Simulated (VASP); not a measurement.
## Mn: single point with LDA

The system is Mn.

```
Mn
1.0
    -1.32588    1.32588    1.32588
     1.32588   -1.32588    1.32588
     1.32588    1.32588   -1.32588
Mn
1
Cartesian
  0.0000 0.0000 0.0000
```

This cell differs from its parent crystal: volume scaled by 0.92.

```
Program                : VASP 6.6.1
Task                   : single point
Functional             : LDA
Potentials or basis    : VASP PAW LDA potentials, release 64 (Mn_pv)
Cutoff                 : 520 eV
k mesh                 : 18 × 18 × 18
Occupations            : fermi-dirac, width 0.1 eV
Spin                   : no spin polarisation
Dipole correction      : no
Further INCAR settings : ALGO = Normal; EDIFF = 1e-06; NBANDS = 12
```

* Pressure: 33.4 GPa

Levels at points of the mesh, in eV from the Fermi level:
| k point | band 3 | band 4 | band 5 | band 6 | band 7 | band 8 | band 9 | band 10 |
| --- | --- | --- | --- | --- | --- | --- | --- | --- |
| (0.00, 0.00, 0.00) | -47.52 | -9.25 | -1.94 | -1.94 | -1.94 | 0.36 | 0.36 | 24.89 |
| (0.50, 0.00, 0.00) | -47.53 | -5.87 | -3.73 | 0.40 | 0.75 | 0.99 | 2.42 | 11.04 |
| (0.50, 0.50, 0.50) | -48.36 | -5.92 | -5.92 | 1.97 | 1.97 | 1.97 | 11.90 | 11.90 |

It took 24 s on 1 thread of AMD EPYC 7R13 (shared host), peak memory 0.1 GiB.

Caveat: the run has no spin polarisation. Spin polarisation is off, so any magnetic state and its effect on volume and gap are missing.
